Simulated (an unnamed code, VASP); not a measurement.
# B4MoRu in VASP and in the unnamed code

```
CELL_PARAMETERS angstrom
3.15291 -3.16964 0.00000
3.15291 3.16964 0.00000
0.00000 0.00000 3.06667
ATOMIC_POSITIONS crystal
B 0.80925 0.80925 0.00000
B 0.69826 0.30174 0.50000
B 0.19075 0.19075 0.00000
B 0.30174 0.69826 0.50000
Mo 0.00000 0.00000 0.50000
Ru 0.50000 0.50000 0.00000
```

Change from the starting cell: species swapped into the CrIrO4 type (Cmmm, No. 65).

Alike in both runs: task relaxation of cell and atoms; functional PBE; k mesh 4 × 4 × 6; occupations gaussian, width 0.1 eV; no spin polarisation.

|  | VASP | unnamed code |
| --- | --- | --- |
| version | VASP 6.6.1 | unnamed code |
| potentials or method | VASP PAW PBE potentials, release 64 (B, Mo_sv, Ru_sv) | scalar-relativistic, plane waves, PAW |
| plane-wave cutoff (eV) | 560 | 420 |
| valence electrons in the cell | 42 | 42 |

The unnamed code gave:

- gap on the k mesh at the Fermi level, each at its own relaxed structure (eV): none
- relaxed volume (Å³/atom): 13.32
- relaxed length of the cell vector where the two differ most in proportion (Å): 2.494

**Question.** Estimate VASP's values.

**Answer.** gap on the k mesh at the Fermi level, each at its own relaxed structure (eV): none; relaxed volume (Å³/atom): 11.58; relaxed length of the cell vector where the two differ most in proportion (Å): 4.156.

A gap of «none» marks a metal or a gap that the smearing closes. One of these differences is far larger than is usual between the two programs; its cause wasn't traced.

Time and hardware:

- unnamed code: 64 s of wall time on 1 thread of an Arm Neoverse V1, started by `dft run input.yaml --threads 1 --pin off --max-ram 2560MiB --backend cpu --events-out ev --progress --plain --runs-dir out`.

Each time is that of a single run on a shared host, so it is rough. The unnamed code's time covers its whole relaxation, of 16 steps. The unnamed code was a development build. These times show the scale of the cost.
